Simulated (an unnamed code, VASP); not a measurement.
## MgSe in VASP and in the unnamed code

Contents of INCAR:

```
PREC     = Accurate       # precision mode
ENCUT    = 600            # plane-wave cutoff, eV
EDIFF    = 1E-6           # SCF threshold, eV
ISMEAR   = 1              # smearing method
SIGMA    = 0.15           # smearing width, eV
LREAL    = False          # projectors in reciprocal space
LASPH    = True           # aspherical terms in the spheres
NELM     = 120            # most SCF steps
ALGO     = Normal         # electronic algorithm
ISIF     = 2              # what is computed and relaxed
LWAVE    = False          # write WAVECAR
LCHARG   = True           # write CHGCAR
GGA      = PS             # functional
IVDW     = 13             # dispersion correction
LELF     = True           # ELF
LVHAR    = True         
NBANDS   = 11             # bands
GGA_COMPAT= False
```

KPOINTS

```
regular mesh
0
Gamma
  8 8 8
```

Contents of POSCAR:

```
MgSe
1.0
    3.7487843653      0.0000000000      0.0000000000
    1.8743921827      3.2465424937      0.0000000000
    1.8743921827      1.0821808312      3.0608696169
Se Mg
1 1
Direct
    0.5000000000      0.5000000000      0.5000000000
    0.0000000000      0.0000000000      0.0000000000
```

File input.yaml:

```yaml
crystal:
  lattice: { a: 3.7487843653, b: 3.7487843653, c: 3.7487843653, alpha: 60.0, beta: 60.0, gamma: 60.0 }
  atoms:
    - { symbol: Se, position: [0.5, 0.5, 0.5] }
    - { symbol: Mg, position: [0.0, 0.0, 0.0] }
kpoints:
  mp_grid: { grid: [8, 8, 8] }
  band_path:
    path:
      - [0.0, 0.0, 0.0]
      - [0.5, 0.0, 0.5]
      - [0.5, 0.25, 0.75]
      - [0.375, 0.375, 0.75]
      - [0.0, 0.0, 0.0]
      - [0.5, 0.5, 0.5]
      - [0.625, 0.25, 0.625]
      - [0.5, 0.25, 0.75]
    npoints: 10
scf:
  occupations: { method: cold, width: 0.15 }
hamiltonian:
  xc: pbesol
  dispersion: d4
  pseudopotentials:
    kind: all_electron
    lapw: { basis_error: 0.001 }
    relativity: none
output:
  forces: true
  stress: true
  eigenvalues: true
basis:
  ecutwfc: 500
```

Alike in both runs: functional PBEsol; dispersion D4; k mesh 8 × 8 × 8; no spin polarisation.

|  | VASP | unnamed code |
| --- | --- | --- |
| version | VASP 6.6.1 | unnamed code |
| potentials or method | VASP PAW PBE potentials, release 64 (Se, Mg), cutoff 600 eV | all-electron LAPW, non-relativistic |
| occupations | methfessel-paxton of order 1, width 0.15 eV | cold, width 0.15 eV |
| task | single point | band structure |

|  | VASP | unnamed code | unnamed code less VASP |
| --- | --- | --- | --- |
| gap on the k mesh at the Fermi level (eV) | 1.89 | 1.95 | +0.062 |
| least direct gap on the mesh (eV) | 3.09 | 3.55 | +0.461 |
| pressure (GPa) | 4.8 | 5.3 | +0.48 |

VASP's potentials were made for PBE, not for PBEsol. The unnamed code ran all-electron here, and VASP with PAW potentials.

A gap of «none» marks a metal or a gap under the smearing width.

How long it took:

- unnamed code: 27 s of wall time on 1 thread of an Arm Neoverse V1, started by `dft run input.yaml --threads 1 --pin off --max-ram 2560MiB --backend cpu --events-out ev --progress --plain --runs-dir out`.

Each run was timed once on a shared host, so it is rough. A run may also have computed things that aren't shown. The unnamed code was a development build.
